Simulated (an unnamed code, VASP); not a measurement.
# SbI in VASP and in the unnamed code

```
Sb I
1.0
     5.12000    0.00000    0.00000
    -2.56000    4.43405    0.00000
     0.00000    0.00000   10.32299
Sb I
2 2
Direct
  0.33333 0.66667 0.97863
  0.66667 0.33333 0.47863
  0.33333 0.66667 0.40347
  0.66667 0.33333 0.90347
```

Alike in both runs: task relaxation of cell and atoms; functional PBE; k mesh 12 × 12 × 6; occupations gaussian, width 0.1 eV; no spin polarisation.

```csv
,VASP,unnamed code
version,VASP 6.6.1,unnamed code
potentials or method,"VASP PAW PBE potentials, release 64 (Sb, I)","scalar-relativistic, plane waves, PAW"
plane-wave cutoff (eV),600,420
valence electrons in the cell,24,64
```

|  | VASP | unnamed code | unnamed code less VASP |
| --- | --- | --- | --- |
| gap on the k mesh at the Fermi level, each at its own relaxed structure (eV) | none | none | - |
| relaxed volume (Å³/atom) | 60.57 | 61.08 | +0.505 |
| relaxed length of the cell vector where the two differ most in proportion (Å) | 10.663 | 10.720 | +0.0575 |

A gap of «none» marks a metal or a gap that the smearing closes. VASP's potentials hold 24 valence electrons a cell and the unnamed code's 64, so a difference there can come from the potentials and not from the codes.

Spin-orbit coupling is off throughout.

Run times:

|  | VASP | unnamed code |
| --- | --- | --- |
| wall time | not given | 269 s |
| run on | 1 core | 1 thread |
| processor | Intel Xeon 8259CL | Intel Xeon 6975P-C (Granite Rapids) |
| launch command | `mpirun -np 1 vasp_std > vasp.out` | `dft run input.yaml --threads 1 --pin off --max-ram 2560MiB --backend cpu --events-out ev --progress --plain --runs-dir out` |

Each run was timed once on a host shared with other jobs, which can slow it. The unnamed code's time covers its whole relaxation, of 8 steps. The unnamed code was a development build. These times show the scale of the cost.
